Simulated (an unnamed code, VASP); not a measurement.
Two plane-wave programs on Cd2C3

File INCAR:

```
SYSTEM = Cd2C3
  ALGO = Normal
  EDIFF = 1E-6
  ENCUT = 520
  GGA = PE
  ISIF = 2
  ISMEAR = 0
  LASPH = .True.
  LCHARG = .False.
  LREAL = .False.
  LWAVE = .False.
  NBANDS = 26
  NELM = 100
  PREC = Accurate
  SIGMA = 0.1
```

The input KPOINTS:

```
k-points
0
Gamma
  6 6 6
  0 0 0
```

The input POSCAR:

```
Cd2C3
1.0
    1.6445983257      0.9495092860      7.6235474713
   -1.6445983257      0.9495092860      7.6235474713
    0.0000000000     -1.8990185721      7.6235474713
Cd C
2 3
Direct
    0.4000000000      0.4000000000      0.4000000000
    0.6000000000      0.6000000000      0.6000000000
    0.0000000000      0.0000000000      0.0000000000
    0.2095000000      0.2095000000      0.2095000000
    0.7905000000      0.7905000000      0.7905000000
```

Input for the unnamed code:

```yaml
crystal:
  lattice:
    - [1.6445983257, 0.949509286, 7.6235474713]
    - [-1.6445983257, 0.949509286, 7.6235474713]
    - [0.0, -1.8990185721, 7.6235474713]
  atoms:
    - { symbol: Cd, position: [0.4, 0.4, 0.4] }
    - { symbol: Cd, position: [0.6, 0.6, 0.6] }
    - { symbol: C, position: [0.0, 0.0, 0.0] }
    - { symbol: C, position: [0.2095, 0.2095, 0.2095] }
    - { symbol: C, position: [0.7905, 0.7905, 0.7905] }
basis:
  ecutwfc: 420
kpoints:
  mp_grid: { grid: [6, 6, 6] }
hamiltonian:
  xc: pbe
scf:
  occupations: { method: gaussian, width: 0.1 }
  lower_state_search: "off"
output:
  forces: true
  stress: true
  eigenvalues: true
```

Alike in both runs: task single point; functional PBE; k mesh 6 × 6 × 6; occupations gaussian, width 0.1 eV; no spin polarisation.

|  | VASP | unnamed code |
| --- | --- | --- |
| version | VASP 6.6.1 | unnamed code |
| potentials or method | VASP PAW PBE potentials, release 64 (Cd, C) | scalar-relativistic, plane waves, PAW |
| plane-wave cutoff (eV) | 520 | 420 |
| valence electrons in the cell | 36 | 52 |

```tsv
	VASP	unnamed code	unnamed code less VASP
gap on the k mesh at the Fermi level (eV)	none	none	-
pressure (GPa)	-2.2	-3.4	-1.17
traceless stress, the component that is largest in VASP (GPa)	-7.58	-7.57	+0.017
rms of the force components (eV/Å)	0.559	0.525	-0.0336
```

Atom by atom the forces differ by 0.034 eV/Å (rms over components). A gap of «none» marks a metal or a gap that the smearing closes. VASP's potentials hold 36 valence electrons a cell and the unnamed code's 52, so a difference there can come from the potentials and not from the codes.

The k mesh is coarse, so the values compare programs but aren't converged.

Run times:

|  | unnamed code | VASP |
| --- | --- | --- |
| wall time | 3.1 s | not given |
| run on | 1 thread | 1 core |
| processor | Arm Neoverse V2 | Intel Xeon 8259CL |
| launch command | `dft run input.yaml --threads 1 --pin off --max-ram 2560MiB --backend cpu --events-out ev --progress --plain --runs-dir out` | `mpirun -np 1 vasp_std > vasp.out` |

Each time is that of a single run on a host shared with other jobs, which can slow it. A run may also have computed things that aren't shown. The unnamed code was a development build. These times show the scale of the cost.
